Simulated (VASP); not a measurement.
# TlSiS2 (R-3m) in VASP: single point with PBE

Aim: the single point of TlSiS2 with PBE.

Program: VASP 6.6.1. These are calculated values, not measurements. Logs are shortened: lines on timing, memory, paths and dates and some standing lists are left out, and cuts for length are marked.

### 1 The cell of the first run

The structure is trigonal, space group R-3m (No. 166). The conventional cell has a = 3.662 Å, b = 3.662 Å, c = 21.314 Å, α = 90.00°, β = 90.00°, γ = 120.00°. Within 3.3 Å of Si (site symmetry -3m) lie 6 S at 2.51 Å. Tl (site symmetry -3m) has 6 S at 3.05 Å and 6 Tl at 3.66 Å and 6 Si at 4.13 Å within 4.2 Å. S (site symmetry 3m) has 3 Si at 2.51 Å and 3 Tl at 3.05 Å and 3 S at 3.43 Å within 3.5 Å.

### 2 Single point, PBE

POSCAR

```
TlSiS2
1.0
    0.0000000000     -1.8894200000      3.1366470000
    0.9044490000     -1.6588840000     -3.1366470000
    7.4124970000      0.0000000000      0.0000000000
Si Tl S
1 1 2
Direct
    0.5000000000      0.0000000000      0.5000000000
    0.0000000000      0.0000000000      0.0000000000
    0.7700000000      0.5400000000      0.6900000000
    0.2300000000      0.4600000000      0.3100000000
```

INCAR.step1

```
ALGO     = Normal         # electronic algorithm
EDIFF    = 1E-6           # SCF threshold, eV
ENCUT    = 400            # plane-wave cutoff, eV
GGA      = PE             # functional
GGA_COMPAT= False        
ISIF     = 2              # what is computed and relaxed
ISMEAR   = 1              # smearing method
LASPH    = True           # aspherical terms in the spheres
LCHARG   = True           # write CHGCAR
LORBIT   = 11             # projections on sites
LREAL    = False          # projectors in reciprocal space
LWAVE    = False          # write WAVECAR
NBANDS   = 22             # bands
NEDOS    = 2001           # points of the DOS
NELM     = 120            # most SCF steps
PREC     = Accurate       # precision mode
SIGMA    = 0.0464         # smearing width, eV
```

KPOINTS.step1

```
k-points
0
Gamma
  8 8 8
```

INCAR.step2

```
ALGO     = Normal         # electronic algorithm
EDIFF    = 1E-6           # SCF threshold, eV
ENCUT    = 400            # plane-wave cutoff, eV
GGA      = PE             # functional
GGA_COMPAT= False        
ICHARG   = 11             # starting density
ISIF     = 2              # what is computed and relaxed
ISMEAR   = -5             # smearing method
LASPH    = True           # aspherical terms in the spheres
LCHARG   = False          # write CHGCAR
LORBIT   = 10             # projections on sites
LREAL    = False          # projectors in reciprocal space
LWAVE    = False          # write WAVECAR
NEDOS    = 1001           # points of the DOS
NELM     = 120            # most SCF steps
PREC     = Accurate       # precision mode
SIGMA    = 0.0464         # smearing width, eV
```

KPOINTS.step2

```
k-points
0
Gamma
  12 12 12
```

Potentials or basis: VASP PAW PBE potentials, release 64 (Si, Tl_d, S).

Command:

```console
$ cat potpaw_PBE.64/Si/POTCAR potpaw_PBE.64/Tl_d/POTCAR potpaw_PBE.64/S/POTCAR > POTCAR
$ cp INCAR.step1 INCAR
$ cp KPOINTS.step1 KPOINTS
$ mpirun -np 1 vasp_std > vasp.out
$ cp INCAR.step2 INCAR
$ cp KPOINTS.step2 KPOINTS
$ mpirun -np 1 vasp_std > vasp.out
```

OUTCAR:

```text
EDIFF = 1E-6
   ENCUT = 400
   GGA = PE
   ICHARG = 11
   ISIF = 2
   ISMEAR = -5
   LASPH = True
   LORBIT = 10
   LREAL = False
   NELM = 120
   PREC = Accurate

 ion  position               nearest neighbor table
   1  0.500  0.000  0.500-   3 2.51   4 2.51   3 2.51   4 2.51   4 2.51   3 2.51
   2  0.000  0.000  0.000-   3 3.05   4 3.05   3 3.05   4 3.05   3 3.05   4 3.05
   3  0.770  0.540  0.690-   1 2.51   1 2.51   1 2.51   2 3.05   2 3.05   2 3.05
   4  0.230  0.460  0.310-   1 2.51   1 2.51   1 2.51   2 3.05   2 3.05   2 3.05

  LATTYP: Found a trigonal (rhomboedric) cell.
 ALAT       =     7.4124970000
 COS(alpha) =     0.8779829163

  Lattice vectors:

 A1 = (   7.4124970000,   0.0000000000,   0.0000000000)
 A2 = (   6.5080480000,   3.5483040000,   0.0000000000)
 A3 = (   6.5080480000,   1.6588840000,   3.1366470000)

Analysis of symmetry for initial positions (statically):
=====================================================================
 Subroutine PRICEL returns:
 Original cell was already a primitive cell.

 Routine SETGRP: Setting up the symmetry group for a
 trigonal (rhombohedral) supercell.

 Subroutine GETGRP returns: Found 12 space group operations
 (whereof 12 operations were pure point group operations)
 out of a pool of 12 trial point group operations.

The static configuration has the point symmetry D_3d.

Analysis of symmetry for dynamics (positions and initial velocities):
=====================================================================
 Subroutine PRICEL returns:
 Original cell was already a primitive cell.

 Routine SETGRP: Setting up the symmetry group for a
 trigonal (rhombohedral) supercell.

 Subroutine GETGRP returns: Found 12 space group operations
 (whereof 12 operations were pure point group operations)
 out of a pool of 12 trial point group operations.

The dynamic configuration has the point symmetry D_3d.

 Subroutine INISYM returns: Found 12 space group operations
 (whereof 12 operations are pure point group operations),
 and found     1 'primitive' translations

----------------------------------------------------------------------------------------

                                     Primitive cell

  volume of cell :      82.4994

  direct lattice vectors                    reciprocal lattice vectors
     0.000000000 -1.889420000  3.136647000     0.000000000 -0.281824782  0.149049167
     0.904449000 -1.658884000 -3.136647000     0.000000000 -0.281824782 -0.169762609
     7.412497000  0.000000000  0.000000000     0.134907306  0.034387352  0.020713887

  length of vectors
     3.661756729  3.661758938  7.412497000     0.318811640  0.329005397  0.140753459

  position of ions in fractional coordinates (direct lattice)
     0.500000000  0.000000000  0.500000000
     0.000000000  0.000000000  0.000000000
     0.770000000  0.540000000  0.690000000
     0.230000000  0.460000000  0.310000000

  ion indices of the primitive-cell ions
   primitive index   ion index
                 1           1
                 2           2
                 3           3
                 4           4

----------------------------------------------------------------------------------------

 KPOINTS: k-points

Automatic generation of k-mesh.
 Grid dimensions read from file:
 generate k-points for:   12   12   12

 Generating k-lattice:

  Cartesian coordinates                     Fractional coordinates (reciprocal lattice)
     0.000000000 -0.023485398  0.012420764     0.083333333  0.000000000  0.000000000
     0.000000000 -0.023485398 -0.014146884     0.000000000  0.083333333  0.000000000
     0.011242275  0.002865613  0.001726157     0.000000000  0.000000000  0.083333333

  Length of vectors
     0.026567637  0.027417116  0.011729455

  Shift w.r.t. Gamma in fractional coordinates (k-lattice)
     0.000000000  0.000000000  0.000000000

 TETIRR: Found   2570 inequivalent tetrahedra from    10368

 Subroutine IBZKPT returns following result:
 ===========================================

 Found    189 irreducible k-points:

 Following reciprocal coordinates:
            Coordinates               Weight
  0.000000  0.000000  0.000000      1.000000
  0.083333 -0.000000  0.000000      6.000000
  0.166667 -0.000000  0.000000      6.000000
  0.250000 -0.000000  0.000000      6.000000
  0.333333 -0.000000  0.000000      6.000000
  0.416667 -0.000000  0.000000      6.000000
[... 16 lines left out ...]
  0.333333  0.166667  0.000000     12.000000
  0.416667  0.166667  0.000000     12.000000
 [... further k-points ...]
   k-points           NKPTS =    189   k-points in BZ     NKDIM =    189   number of bands    NBANDS=     18
   number of dos      NEDOS =   1001   number of ions     NIONS =      4
   total plane-waves  NPLWV =  27648
   dimension x,y,z NGX =    24 NGY =   24 NGZ =   48
   dimension x,y,z NGXF=    48 NGYF=   48 NGZF=   96
   ions per type =               1   1   2
   NGX,Y,Z   is equivalent  to a cutoff of  10.90, 10.90, 10.77 a.u.
   NGXF,Y,Z  is equivalent  to a cutoff of  21.79, 21.79, 21.53 a.u.
 SYSTEM =  unknown system
   PREC   = accura    normal or accurate (medium, high low for compatibility)
   ISTART =      0    job   : 0-new  1-cont  2-samecut
   ICHARG =     11    charge: 1-file 2-atom 10-const
   ISPIN  =      1    spin polarized calculation?
   LNONCOLLINEAR =      F non collinear calculations
   LSORBIT =      F    spin-orbit coupling
   LASPH  =      T    aspherical Exc in radial PAW
   ENCUT  =  400.0 eV  29.40 Ry    5.42 a.u.   5.97  5.97 12.09*2*pi/ulx,y,z
   NELM   =    120;   NELMIN=  2; NELMDL=  0     # of ELM steps
   EDIFF  = 0.1E-05   stopping-criterion for ELM
   LREAL  =      F    real-space projection
   EDIFFG = 0.1E-04   stopping-criterion for IOM
   NSW    =      0    number of steps for IOM
   IBRION =     -1    ionic relax: 0-MD 1-quasi-New 2-CG
   NFREE  =      0    steps in history (QN), initial steepest desc. (CG)
   ISIF   =      2    stress and relaxation
   ISYM   =      2    0-nonsym 1-usesym 2-fastsym
   POTIM  = 0.5000    time-step for ionic-motion
   TEBEG  =    0.0;   TEEND  =   0.0 temperature during run
   PSTRESS=    0.0 pullay stress
   NELECT =      29.0000    total number of electrons
   NUPDOWN=      -1.0000    fix difference up-down
   EMIN   =  10.00;   EMAX   =-10.00  energy-range for DOS
   EFERMI =   0.00;   METHOD = LEGACY
   ISMEAR =    -5;   SIGMA  =   0.05  broadening in eV -4-tet -1-fermi 0-gaus
   EFERMI_NEDOS =   21; number of points for ismear=-14 and -15
   IALGO  =     38    algorithm
   IMIX   =      4    mixing-type and parameters
     AMIX     =   0.40;   BMIX     =  1.00
     AMIX_MAG =   1.60;   BMIX_MAG =  1.00
  volume/ion in A,a.u.               =      20.62       139.18
  Fermi-wavevector in a.u.,A,eV,Ry     =   1.155377  2.183347 18.162372  1.334897
  Thomas-Fermi vector in A             =   2.292006
   LORBIT       =     10    0 simple, 1 ext, 2 COOP (PROOUT), +10 PAW based schemes
   GGA     = PE    functional components
   LHFCALC =     F    Hartree Fock is set to
   AEXX    =    0.0000 exact exchange contribution
   IVDW    =     0    specifies the selected vdW correction
   LEPSILON=     F    determine dielectric tensor
   LRPA    =     F    only Hartree local field effects (RPA)
 non-spin polarized calculation
 Fermi weights with tetrahedron method with Bloechl corrections
  energy-cutoff  :      400.00
  volume of cell :       82.50
 maximum number of plane-waves:      1518

 number of electron      29.0000001 magnetization

 Free energy of the ion-electron system (eV)
  ---------------------------------------------------
  ext. energy  EPLUGINS =         0.00000000
  ---------------------------------------------------
  free energy    TOTEN  =       -16.76862547 eV

  energy without entropy =      -16.76862547  energy(sigma->0) =      -16.76862547

 E-fermi :   6.7937     XC(G=0): -10.1493

 val. band max:        6.8247946097   @ k =   0.4167   0.2500   0.0833
 cond. band min:       6.7296038547   @ k =   0.0000   0.2500   0.0000
 fundamental gap:     -0.0951907551
 Fermi energy:         6.7936862216

 k-point     1 :       0.0000    0.0000    0.0000
  band No.  band energies     occupation
      1      -8.4546      2.00000
      2      -6.6787      2.00000
      3      -4.6341      2.00000
      4      -4.6341      2.00000
      5      -4.6216      2.00000
      6      -4.4111      2.00000
[... 10 lines left out ...]
     17       9.2260      0.00000
     18       9.2261      0.00000

 k-point     2 :       0.0833   -0.0000    0.0000
  band No.  band energies     occupation
      1      -8.3806      2.00000
      2      -6.6502      2.00000
      3      -4.6402      2.00000
      4      -4.6146      2.00000
      5      -4.6021      2.00000
      6      -4.4148      2.00000
[... 10 lines left out ...]
     17       9.3923      0.00000
     18       9.6428      0.00000

 k-point     3 :       0.1667   -0.0000    0.0000
  band No.  band energies     occupation
      1      -8.1643      2.00000
      2      -6.5705      2.00000
      3      -4.6615      2.00000
      4      -4.5611      2.00000
      5      -4.5486      2.00000
      6      -4.4247      2.00000
[... 412 lines left out ...]
 k-point    23 :       0.3333    0.1667    0.0000
  band No.  band energies     occupation
      1      -6.8691      2.00000
      2      -6.2605      2.00000
      3      -4.6671      2.00000
      4      -4.5187      2.00000
      5      -4.4625      2.00000
      6      -4.4092      2.00000
[... 10 lines left out ...]
     17       9.5636      0.00000
     18      10.4349      0.00000

 k-point    24 :       0.4167    0.1667    0.0000
  band No.  band energies     occupation
      1      -6.6720      2.00000
      2      -6.2999      2.00000
      3      -4.6679      2.00000
      4      -4.5027      2.00000
      5      -4.4803      2.00000
      6      -4.3751      2.00000
[... 10 lines left out ...]
     17       9.6499      0.00000
     18      10.2635      0.00000

 [... further k-points ...]

------------------------ aborting loop because EDIFF is reached ----------------------------------------

  FORCE on cell =-STRESS in cart. coord.  units (eV):
  Direction    XX          YY          ZZ          XY          YZ          ZX
  --------------------------------------------------------------------------------------
  -------------------------------------------------------------------------------------
  Total        1.5851730     -1.1747903     -1.2969819      0.7523901      0.1155223      0.4532162
  in kB       30.7847938    -22.8149722    -25.1879893     14.6117643      2.2434972      8.8016693
  external PRESSURE =      -5.7393893 kB  Pullay stress =       0.0000000 kB

 VOLUME and BASIS-vectors are now :
 -----------------------------------------------------------------------------
  energy-cutoff  :      400.00
  volume of cell :       82.50
      direct lattice vectors                 reciprocal lattice vectors
     0.000000000 -1.889420000  3.136647000     0.000000000 -0.281824782  0.149049167
     0.904449000 -1.658884000 -3.136647000     0.000000000 -0.281824782 -0.169762609
     7.412497000  0.000000000  0.000000000     0.134907306  0.034387352  0.020713887

 POSITION                                       TOTAL-FORCE (eV/Angst)
 -----------------------------------------------------------------------------------
      3.70625     -0.94471      1.56832         0.000000      0.000000      0.000000
      0.00000      0.00000      0.00000         0.000000     -0.000000      0.000000
      5.60303     -2.35065      0.72143        -0.794883     -0.202613     -0.122048
      2.71392     -1.19765     -0.72143         0.794883      0.202613      0.122048
 -----------------------------------------------------------------------------------
    total drift:                                0.000000     -0.000000     -0.000000

  FREE ENERGIE OF THE ION-ELECTRON SYSTEM (eV)
  ---------------------------------------------------
  free  energy   TOTEN  =       -16.7686254685 eV

  energy  without entropy=      -16.7686254685  energy(sigma->0) =      -16.76862547

 total charge

# of ion       s       p       d       tot
------------------------------------------
    1        0.828   0.594   0.000   1.422
    2        1.264   0.266   9.666  11.197
    3        1.357   2.306   0.000   3.663
    4        1.357   2.306   0.000   3.663
--------------------------------------------------
tot          4.806   5.473   9.666  19.945
```

Wall time 1.8 min (1 thread of Intel Xeon 8481C, shared host); peak memory 0.31 GiB.

Results:

| Quantity | Value |
| --- | --- |
| Valence electrons inside the program's atomic spheres | Si 1.42; Tl 11.20; S 3.66 |

Levels at points of the mesh, in eV from the Fermi level:
```csv
k point,band 12,band 13,band 14,band 15,band 16,band 17
"(0.00, 0.00, 0.00)",-2.49,-2.40,-2.40,0.90,1.25,2.43
"(0.50, 0.00, 0.00)",-3.91,-2.60,-2.43,-1.52,1.75,3.22
"(0.00, 0.50, 0.00)",-4.37,-2.45,-2.33,-0.06,0.42,1.87
"(0.00, 0.00, 0.50)",-2.43,-2.43,-0.45,-0.39,1.67,2.68
```

Caveat: spin-orbit coupling is left out, which moves the levels of the heavy elements; an odd number of electrons without spin polarisation forces a metal; a magnetic or distorted state may lie lower.
